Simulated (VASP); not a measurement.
# SnTe3 (Pm-3m) in VASP: notebook

The runs below take SnTe3 through single point, with PBEsol.

Everything below comes from runs of VASP 6.6.1. Logs are shortened: lines on timing, memory, paths and dates and some standing lists are left out, and cuts for length are marked.

**1. The cell of the first run**

The structure is cubic, space group Pm-3m (No. 221). Conventional cell: a = 5.326 Å, b = 5.326 Å, c = 5.326 Å, α = 90.00°, β = 90.00°, γ = 90.00°. Within 3.5 Å of Sn (site symmetry m-3m) lie 6 Te at 2.66 Å. Te (site symmetry 4/mmm) has 2 Sn at 2.66 Å within 3.5 Å.

**2. Single point, PBEsol**

Contents of INCAR:

```
SYSTEM = SnTe3
  PREC = Accurate
  ENCUT = 500
  EDIFF = 1E-6
  ISMEAR = -1
  SIGMA = 0.01
  LREAL = .False.
  LASPH = .True.
  NELM = 120
  ALGO = Normal
  ISIF = 2
  LWAVE = .False.
  LCHARG = .True.
  GGA = PS
  LELF = .True.
  LVHAR = .True.
  NBANDS = 24
  GGA_COMPAT = .False.
```

Contents of KPOINTS:

```
Automatic mesh
0
Gamma
  4 4 4
  0 0 0
```

Contents of POSCAR:

```
SnTe3
1.0
    5.3263385446      0.0000000000      0.0000000000
    0.0000000000      5.3263385446      0.0000000000
    0.0000000000      0.0000000000      5.3263385446
Sn Te
1 3
Direct
    0.0000000000      0.0000000000      0.0000000000
    0.5000000000      0.0000000000      0.0000000000
    0.0000000000      0.0000000000      0.5000000000
    0.0000000000      0.5000000000      0.0000000000
```

Potentials or basis: VASP PAW PBE potentials, release 64 (Sn_d, Te).

On the command line:

```console
$ cat potpaw_PBE.64/Sn_d/POTCAR potpaw_PBE.64/Te/POTCAR > POTCAR
$ mpirun -np 1 vasp_std > vasp.out
```

OUTCAR:

```text
SYSTEM = SnTe3
   PREC = Accurate
   ENCUT = 500
   EDIFF = 1E-6
   ISMEAR = -1
   LREAL = .False.
   LASPH = .True.
   NELM = 120
   ISIF = 2
   GGA = PS

 ion  position               nearest neighbor table
   1  0.000  0.000  0.000-   2 2.66   3 2.66   4 2.66   3 2.66   4 2.66   2 2.66
   2  0.500  0.000  0.000-   1 2.66   1 2.66
   3  0.000  0.000  0.500-   1 2.66   1 2.66
   4  0.000  0.500  0.000-   1 2.66   1 2.66

  LATTYP: Found a simple cubic cell.
 ALAT       =     5.3263385446

  Lattice vectors:

 A1 = (   5.3263385446,   0.0000000000,   0.0000000000)
 A2 = (   0.0000000000,   5.3263385446,   0.0000000000)
 A3 = (   0.0000000000,   0.0000000000,   5.3263385446)

Analysis of symmetry for initial positions (statically):
=====================================================================
 Subroutine PRICEL returns:
 Original cell was already a primitive cell.

 Routine SETGRP: Setting up the symmetry group for a
 simple cubic supercell.

 Subroutine GETGRP returns: Found 48 space group operations
 (whereof 48 operations were pure point group operations)
 out of a pool of 48 trial point group operations.

The static configuration has the point symmetry O_h .

Analysis of symmetry for dynamics (positions and initial velocities):
=====================================================================
 Subroutine PRICEL returns:
 Original cell was already a primitive cell.

 Routine SETGRP: Setting up the symmetry group for a
 simple cubic supercell.

 Subroutine GETGRP returns: Found 48 space group operations
 (whereof 48 operations were pure point group operations)
 out of a pool of 48 trial point group operations.

The dynamic configuration has the point symmetry O_h .

 Subroutine INISYM returns: Found 48 space group operations
 (whereof 48 operations are pure point group operations),
 and found     1 'primitive' translations

----------------------------------------------------------------------------------------

                                     Primitive cell

  volume of cell :     151.1076

  direct lattice vectors                    reciprocal lattice vectors
     5.326338545  0.000000000  0.000000000     0.187746233  0.000000000  0.000000000
     0.000000000  5.326338545  0.000000000     0.000000000  0.187746233  0.000000000
     0.000000000  0.000000000  5.326338545     0.000000000  0.000000000  0.187746233

  length of vectors
     5.326338545  5.326338545  5.326338545     0.187746233  0.187746233  0.187746233

  position of ions in fractional coordinates (direct lattice)
     0.000000000  0.000000000  0.000000000
     0.500000000  0.000000000  0.000000000
     0.000000000  0.000000000  0.500000000
     0.000000000  0.500000000  0.000000000

  ion indices of the primitive-cell ions
   primitive index   ion index
                 1           1
                 2           2
                 3           3
                 4           4

----------------------------------------------------------------------------------------

 KPOINTS: Automatic mesh

Automatic generation of k-mesh.
 Grid dimensions read from file:
 generate k-points for:    4    4    4

 Generating k-lattice:

  Cartesian coordinates                     Fractional coordinates (reciprocal lattice)
     0.046936558  0.000000000  0.000000000     0.250000000  0.000000000  0.000000000
     0.000000000  0.046936558  0.000000000     0.000000000  0.250000000  0.000000000
     0.000000000  0.000000000  0.046936558     0.000000000  0.000000000  0.250000000

  Length of vectors
     0.046936558  0.046936558  0.046936558

  Shift w.r.t. Gamma in fractional coordinates (k-lattice)
     0.000000000  0.000000000  0.000000000

 Subroutine IBZKPT returns following result:
 ===========================================

 Found     10 irreducible k-points:

 Following reciprocal coordinates:
            Coordinates               Weight
  0.000000  0.000000  0.000000      1.000000
  0.250000  0.000000  0.000000      6.000000
  0.500000  0.000000  0.000000      3.000000
  0.250000  0.250000  0.000000     12.000000
  0.500000  0.250000  0.000000     12.000000
  0.500000  0.500000  0.000000      3.000000
  0.250000  0.250000  0.250000      8.000000
  0.500000  0.250000  0.250000     12.000000
  0.500000  0.500000  0.250000      6.000000
  0.500000  0.500000  0.500000      1.000000
   k-points           NKPTS =     10   k-points in BZ     NKDIM =     10   number of bands    NBANDS=     24
   number of dos      NEDOS =    301   number of ions     NIONS =      4
   total plane-waves  NPLWV =  64000
   dimension x,y,z NGX =    40 NGY =   40 NGZ =   40
   dimension x,y,z NGXF=    80 NGYF=   80 NGZF=   80
   ions per type =               1   3
   NGX,Y,Z   is equivalent  to a cutoff of  12.48, 12.48, 12.48 a.u.
   NGXF,Y,Z  is equivalent  to a cutoff of  24.97, 24.97, 24.97 a.u.
 SYSTEM =  SnTe3
   PREC   = accura    normal or accurate (medium, high low for compatibility)
   ISTART =      0    job   : 0-new  1-cont  2-samecut
   ICHARG =      2    charge: 1-file 2-atom 10-const
   ISPIN  =      1    spin polarized calculation?
   LNONCOLLINEAR =      F non collinear calculations
   LSORBIT =      F    spin-orbit coupling
   LASPH  =      T    aspherical Exc in radial PAW
   ENCUT  =  500.0 eV  36.75 Ry    6.06 a.u.   9.71  9.71  9.71*2*pi/ulx,y,z
   NELM   =    120;   NELMIN=  2; NELMDL= -5     # of ELM steps
   EDIFF  = 0.1E-05   stopping-criterion for ELM
   LREAL  =      F    real-space projection
   EDIFFG = 0.1E-04   stopping-criterion for IOM
   NSW    =      0    number of steps for IOM
   IBRION =     -1    ionic relax: 0-MD 1-quasi-New 2-CG
   NFREE  =      0    steps in history (QN), initial steepest desc. (CG)
   ISIF   =      2    stress and relaxation
   ISYM   =      2    0-nonsym 1-usesym 2-fastsym
   POTIM  = 0.5000    time-step for ionic-motion
   TEBEG  =    0.0;   TEEND  =   0.0 temperature during run
   PSTRESS=    0.0 pullay stress
   NELECT =      32.0000    total number of electrons
   NUPDOWN=      -1.0000    fix difference up-down
   EMIN   =  10.00;   EMAX   =-10.00  energy-range for DOS
   EFERMI =   0.00;   METHOD = LEGACY
   ISMEAR =    -1;   SIGMA  =   0.01  broadening in eV -4-tet -1-fermi 0-gaus
   EFERMI_NEDOS =   21; number of points for ismear=-14 and -15
   IALGO  =     38    algorithm
   IMIX   =      4    mixing-type and parameters
     AMIX     =   0.40;   BMIX     =  1.00
     AMIX_MAG =   1.60;   BMIX_MAG =  1.00
  volume/ion in A,a.u.               =      37.78       254.93
  Fermi-wavevector in a.u.,A,eV,Ry     =   0.975804  1.844003 12.955386  0.952194
  Thomas-Fermi vector in A             =   2.106373
   LORBIT       =      0    0 simple, 1 ext, 2 COOP (PROOUT), +10 PAW based schemes
   GGA     = PS    functional components
   LHFCALC =     F    Hartree Fock is set to
   AEXX    =    0.0000 exact exchange contribution
   IVDW    =     0    specifies the selected vdW correction
   LEPSILON=     F    determine dielectric tensor
   LRPA    =     F    only Hartree local field effects (RPA)
 non-spin polarized calculation
  energy-cutoff  :      500.00
  volume of cell :      151.11
 maximum number of plane-waves:      3887
 NGX is ok and might be reduce to    40

 number of electron      32.0000019 magnetization

 Free energy of the ion-electron system (eV)
  ---------------------------------------------------
  ext. energy  EPLUGINS =         0.00000000
  ---------------------------------------------------
  free energy    TOTEN  =       -11.45764025 eV

  energy without entropy =      -11.45503675  energy(sigma->0) =      -11.45633850

 E-fermi :   4.0286     XC(G=0):  -8.3673

 val. band max:        3.7949502977   @ k =   0.2500   0.2500   0.0000
 cond. band min:       4.0320966155   @ k =   0.5000   0.5000   0.2500
 fundamental gap:      0.2371463177
 Fermi energy:         4.0286384961

 k-point     1 :       0.0000    0.0000    0.0000
  band No.  band energies     occupation
      1     -17.6644      2.00000
      2     -17.6644      2.00000
      3     -17.5049      2.00000
      4     -17.5049      2.00000
      5     -17.5049      2.00000
      6      -9.2849      2.00000
[... 16 lines left out ...]
     23       9.6119      0.00000
     24       9.6119      0.00000

 k-point     2 :       0.2500    0.0000    0.0000
  band No.  band energies     occupation
      1     -17.6643      2.00000
      2     -17.6622      2.00000
      3     -17.5063      2.00000
      4     -17.5063      2.00000
      5     -17.5049      2.00000
      6      -9.0696      2.00000
[... 16 lines left out ...]
     23       9.7877      0.00000
     24      10.6549      0.00000

 k-point     3 :       0.5000    0.0000    0.0000
  band No.  band energies     occupation
      1     -17.6644      2.00000
      2     -17.6600      2.00000
      3     -17.5078      2.00000
      4     -17.5078      2.00000
      5     -17.5049      2.00000
      6      -8.7387      2.00000
[... 16 lines left out ...]
     23      11.3816      0.00000
     24      11.3816      0.00000

 k-point     4 :       0.2500    0.2500    0.0000
  band No.  band energies     occupation
      1     -17.6633      2.00000
      2     -17.6610      2.00000
      3     -17.5078      2.00000
      4     -17.5063      2.00000
      5     -17.5063      2.00000
      6      -8.8448      2.00000
[... 16 lines left out ...]
     23      10.1007      0.00000
     24      10.7713      0.00000

 k-point     5 :       0.5000    0.2500    0.0000
  band No.  band energies     occupation
      1     -17.6630      2.00000
      2     -17.6591      2.00000
      3     -17.5092      2.00000
      4     -17.5077      2.00000
      5     -17.5063      2.00000
      6      -8.4835      2.00000
[... 73 lines left out ...]
 k-point     8 :       0.5000    0.2500    0.2500
  band No.  band energies     occupation
      1     -17.6610      2.00000
      2     -17.6588      2.00000
      3     -17.5092      2.00000
      4     -17.5092      2.00000
      5     -17.5078      2.00000
      6      -8.2259      2.00000
[... 16 lines left out ...]
     23      10.8922      0.00000
     24      10.9699      0.00000

 k-point     9 :       0.5000    0.5000    0.2500
  band No.  band energies     occupation
      1     -17.6599      2.00000
      2     -17.6576      2.00000
      3     -17.5107      2.00000
      4     -17.5092      2.00000
      5     -17.5092      2.00000
      6      -7.7097      2.00000
[... 16 lines left out ...]
     23      11.2595      0.00000
     24      11.2595      0.00000

 k-point    10 :       0.5000    0.5000    0.5000
  band No.  band energies     occupation
      1     -17.6576      2.00000
      2     -17.6576      2.00000
      3     -17.5107      2.00000
      4     -17.5107      2.00000
      5     -17.5107      2.00000
      6      -7.1456      2.00000
[... 16 lines left out ...]
     23      11.7960      0.00000
     24      11.7964      0.00000

------------------------ aborting loop because EDIFF is reached ----------------------------------------

  FORCE on cell =-STRESS in cart. coord.  units (eV):
  Direction    XX          YY          ZZ          XY          YZ          ZX
  --------------------------------------------------------------------------------------
  -------------------------------------------------------------------------------------
  Total        9.4604614      9.4604614      9.4604614      0.0000000      0.0000000     -0.0000000
  in kB      100.3082373    100.3082373    100.3082373      0.0000000      0.0000000     -0.0000000
  external PRESSURE =     100.3082373 kB  Pullay stress =       0.0000000 kB

 VOLUME and BASIS-vectors are now :
 -----------------------------------------------------------------------------
  energy-cutoff  :      500.00
  volume of cell :      151.11
      direct lattice vectors                 reciprocal lattice vectors
     5.326338545  0.000000000  0.000000000     0.187746233  0.000000000  0.000000000
     0.000000000  5.326338545  0.000000000     0.000000000  0.187746233  0.000000000
     0.000000000  0.000000000  5.326338545     0.000000000  0.000000000  0.187746233

 POSITION                                       TOTAL-FORCE (eV/Angst)
 -----------------------------------------------------------------------------------
      0.00000      0.00000      0.00000         0.000000      0.000000      0.000000
      2.66317      0.00000      0.00000         0.000000      0.000000      0.000000
      0.00000      0.00000      2.66317         0.000000      0.000000      0.000000
      0.00000      2.66317      0.00000         0.000000      0.000000      0.000000
 -----------------------------------------------------------------------------------
    total drift:                               -0.000000     -0.000000     -0.000000

  FREE ENERGIE OF THE ION-ELECTRON SYSTEM (eV)
  ---------------------------------------------------
  free  energy   TOTEN  =       -11.4576402493 eV

  energy  without entropy=      -11.4550367536  energy(sigma->0) =      -11.45633850
```

It took 42 s on 1 thread of Intel Xeon 8481C, shared host; peak memory 0.25 GiB.

Results:

- Free energy: -11.4576 eV
- Pressure: 10.0 GPa
- Band gap on the k mesh: zero (bands 16 and 17 overlap by 1.48 eV)

Levels at points of the mesh, in eV from the Fermi level:
| k point | band 14 | band 15 | band 16 | band 17 | band 18 | band 19 |
| --- | --- | --- | --- | --- | --- | --- |
| (0.00, 0.00, 0.00) | -0.65 | -0.65 | -0.33 | -0.33 | -0.33 | 4.19 |
| (0.50, 0.00, 0.00) | -1.54 | -1.14 | -0.43 | -0.43 | 1.54 | 2.65 |
| (0.50, 0.50, 0.00) | -1.47 | -1.47 | -0.44 | 1.02 | 2.53 | 2.53 |
| (0.50, 0.50, 0.50) | -0.40 | 1.05 | 1.05 | 1.05 | 2.09 | 2.09 |

Caveat: the cell stands under pressure; the PAW data sets were made with another functional, which shifts forces and pressure a little; spin-orbit coupling is left out, which moves the levels of the heavy elements.

[end of part 1 of 2]

The gap in the log of VASP goes by the Fermi energy; the results here count the filled bands.